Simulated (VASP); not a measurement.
Mg2FeH6, 9 atoms in the cell. It takes space group Fm-3m (No. 225, cubic). Conventional cell: a = 6.359 Å, b = 6.359 Å, c = 6.359 Å, α = 90.00°, β = 90.00°, γ = 90.00°. Within 3.0 Å of Mg (site symmetry -43m) lie 12 H at 2.25 Å and 4 Fe at 2.75 Å. Fe (site symmetry m-3m) has 6 H at 1.55 Å within 2.1 Å. Within 2.1 Å of H (site symmetry 4mm) lie 1 Fe at 1.55 Å. 

```yaml
Program: VASP 6.6.1
Task: single point
Functional: r2SCAN
Potentials_or_basis: VASP PAW PBE potentials, release 64 (Mg, Fe, H)
Cutoff: 520 eV
k_mesh: 8 × 8 × 8
Occupations: gaussian, width 0.02 eV
Spin: no spin polarisation
Dipole_correction: no
Further_INCAR_settings: ALGO = Normal; EDIFF = 1e-06; NBANDS = 19
```

Potentials or basis: VASP PAW PBE potentials, release 64 (Mg, Fe, H).

Command:

```bash
$ cat potpaw_PBE.64/Mg/POTCAR potpaw_PBE.64/Fe/POTCAR potpaw_PBE.64/H/POTCAR > POTCAR
$ cp INCAR.step1 INCAR
$ mpirun -np 1 vasp_std > vasp.out
$ cp INCAR.step2 INCAR
$ mpirun -np 1 vasp_std > vasp.out
```

Hardware: 1 thread of Intel Xeon 8259CL, with other jobs on the host.

Problem. Estimate the wall time of this run.

Solution. It took 5.5 min on 1 thread of Intel Xeon 8259CL (shared host), peak memory 0.23 GiB. Counts: k points 29.
